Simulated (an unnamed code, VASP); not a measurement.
Two plane-wave programs on Na3YbGeSe

```
Na Yb Ge Se
1.0
     6.75711    0.00000    0.00000
    -3.37856    5.85183    0.00000
     0.00000    0.00000    4.30826
Na Yb Ge Se
3 1 1 1
Cartesian
  -1.6161 2.9682 2.1541
  1.6161 2.9682 2.1541
  0.0000 5.7674 2.1541
  0.0000 0.0000 0.0000
  3.3786 1.9506 0.0000
  0.0000 3.9012 0.0000
```

Change from the starting cell: species swapped into the YSiBRh3 type (P-6m2, No. 187).

Alike in both runs: functional PBE; k mesh 2 × 2 × 3; occupations gaussian, width 0.15 eV; collinear spin.

The unnamed code relaxed the structure, and its values are those at the end. VASP's run is a single point on that final structure, the one shown.

|  | VASP | unnamed code |
| --- | --- | --- |
| version | VASP 6.6.1 | unnamed code |
| potentials or method | VASP PAW PBE potentials, release 64 (Na_pv, Yb, Ge_d, Se) | scalar-relativistic, plane waves, PAW |
| plane-wave cutoff (eV) | 690 | 420 |
| valence electrons in the cell | 65 | 81 |

|  | VASP | unnamed code | unnamed code less VASP |
| --- | --- | --- | --- |
| gap on the k mesh at the Fermi level (eV) | none | none | - |
| pressure (GPa) | 0.2 | 0.3 | +0.05 |
| rms of the force components (eV/Å) | 0.004 | 0.003 | -0.0015 |
| net moment per atom (μB) | 0.01 | 0.02 | +0.004 |

A gap of «none» marks a metal or a gap that the smearing closes. VASP's potentials hold 65 valence electrons a cell and the unnamed code's 81, so a difference there can come from the potentials and not from the codes.

The k mesh is coarse, so the values compare programs but aren't converged. Spin-orbit coupling is off throughout.

Cost of the runs:

- unnamed code: 112 s of wall time on 1 thread of an Arm Neoverse V1, started by `dft run input.yaml --threads 1 --pin off --max-ram 2560MiB --backend cpu --events-out ev --progress --plain --runs-dir out`.

Each run was timed once on a host shared with other jobs, which can slow it. The unnamed code's time covers its whole relaxation, of 5 steps. The unnamed code was a development build. These times show the scale of the cost.
